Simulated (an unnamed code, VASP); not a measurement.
# Co: VASP beside the unnamed code

```xyz
4
Lattice="1.2203 0.7045 8.1773 -1.2203 0.7045 8.1773 0.0000 -1.4091 8.1773" Properties=species:S:1:pos:R:3 pbc="T T T"
Co    0.0000    0.0000    1.1227
Co    0.0000    0.0000   23.4092
Co    0.0000    0.0000    5.0892
Co    0.0000    0.0000   19.4427
```

Alike in both runs: functional PBE; k mesh 21 × 21 × 21; occupations gaussian, width 0.1 eV; no spin polarisation.

The unnamed code relaxed the structure, and its values are those at the end. VASP's run is a single point on that final structure, the one shown.

|  | VASP | unnamed code |
| --- | --- | --- |
| version | VASP 6.6.1 | unnamed code |
| potentials or method | VASP PAW PBE potentials, release 64 (Co) | scalar-relativistic, plane waves, PAW |
| plane-wave cutoff (eV) | 520 | 420 |
| valence electrons in the cell | 36 | 68 |

```csv
,VASP,unnamed code,unnamed code less VASP
gap on the k mesh at the Fermi level (eV),none,none,-
pressure (GPa),-0.7,0.0,+0.62
```

A gap of «none» marks a metal or a gap that the smearing closes. With one functional, cell and mesh, what is left measures potentials, basis and numerics. VASP's potentials hold 36 valence electrons a cell and the unnamed code's 68, so a difference there can come from the potentials and not from the codes.
